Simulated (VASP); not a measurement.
**Ta3Si5C5N3: single point with PBE**

System: Ta3Si5C5N3.

```
CELL_PARAMETERS angstrom
5.52089 -0.30690 0.13873
-0.30690 5.97814 -0.00346
0.13873 -0.00346 5.87397
ATOMIC_POSITIONS crystal
Si 0.52585 0.72165 0.14963
Si 0.91738 0.43437 0.60494
Si 0.15412 0.52977 0.07742
Si 0.52003 0.40830 0.87704
Si 0.25418 0.05565 0.87115
C 0.42055 0.00701 0.50222
C 0.05803 0.26575 0.00760
C 0.00099 0.61418 0.84486
C 0.12038 0.62585 0.38881
C 0.27581 0.19249 0.53262
Ta 0.50314 0.62527 0.55804
Ta 0.99017 0.98945 0.45304
Ta 0.76351 0.03547 0.90020
N 0.64531 0.96421 0.54128
N 0.03418 0.83702 0.74641
N 0.00749 0.06002 0.14069
```

```json
{
  "Program": "VASP 6.6.1",
  "Task": "single point",
  "Functional": "PBE",
  "Potentials or basis": "VASP PAW PBE potentials, release 64 (Si, C, Ta_pv, N)",
  "Cutoff": "520 eV",
  "k mesh": "4 × 4 × 4",
  "Occupations": "fermi-dirac, width 0.2482 eV",
  "Spin": "no spin polarisation",
  "Dipole correction": "no",
  "Further INCAR settings": "LREAL = Auto; ALGO = Normal; EDIFF = 1e-06; NBANDS = 58"
}
```

- Pressure: 20.2 GPa
- Largest force: 5.655 eV/Å
- Band gap on the k mesh: zero (bands 44 and 45 overlap by 0.23 eV)

Forces in eV/Å, atoms in the order of the input:
```
Si   1.002 -0.241 -1.293
Si  -0.282 -0.300 -1.256
Si  -0.307  3.710  3.961
Si   1.989 -1.997  2.451
Si   0.836 -0.750 -0.410
C   -0.427  1.857  0.281
C   -0.704 -5.603 -0.301
C   -0.273  3.746 -1.857
C   -0.158 -0.558 -1.672
C    4.763  0.954  0.678
Ta  -3.540  1.506 -2.201
Ta   0.828 -2.771 -0.164
Ta  -3.759  0.348 -1.017
N   -1.309  0.262  0.465
N    0.005 -0.949  4.207
N    1.336  0.788 -1.875
```

Stress tensor (GPa, compression positive):
```
16.12  6.55  2.78
 6.55 13.66 -4.10
 2.78 -4.10 30.89
```

Levels at points of the mesh, in eV from the Fermi level:
| k point | band 40 | band 41 | band 42 | band 43 | band 44 | band 45 | band 46 | band 47 | band 48 | band 49 |
| --- | --- | --- | --- | --- | --- | --- | --- | --- | --- | --- |
| (0.00, 0.00, 0.00) | -1.47 | -1.32 | -1.29 | -0.89 | -0.19 | 0.27 | 0.46 | 0.68 | 1.10 | 1.62 |
| (0.50, 0.00, 0.00) | -1.56 | -1.34 | -0.84 | -0.53 | -0.28 | -0.22 | 0.43 | 0.82 | 0.90 | 1.46 |
| (0.00, 0.50, 0.00) | -1.52 | -1.30 | -0.86 | -0.30 | -0.02 | 0.33 | 0.55 | 0.76 | 1.16 | 1.35 |
| (0.50, 0.50, 0.00) | -1.61 | -1.20 | -0.87 | -0.54 | -0.12 | -0.06 | 0.10 | 0.55 | 1.02 | 1.48 |
| (0.00, 0.00, 0.50) | -1.42 | -1.01 | -0.82 | -0.33 | -0.09 | 0.43 | 0.59 | 0.83 | 1.05 | 1.29 |
| (0.50, 0.00, 0.50) | -2.03 | -1.31 | -0.83 | -0.46 | -0.15 | 0.13 | 0.82 | 0.94 | 1.18 | 1.28 |
| (0.00, 0.50, 0.50) | -1.46 | -1.28 | -1.05 | -0.40 | -0.04 | 0.11 | 0.82 | 0.95 | 1.15 | 1.57 |
| (0.50, 0.50, 0.50) | -1.75 | -1.20 | -0.91 | -0.66 | -0.49 | 0.34 | 0.69 | 1.22 | 1.33 | 1.70 |

It took 26 min on 1 thread of AMD EPYC 7R43 64-Core Processor (Zen 3) (shared host), peak memory 0.42 GiB.

Caveat: the atoms stand as in a frame of molecular dynamics; spin-orbit coupling is left out, which moves the levels of the heavy elements.
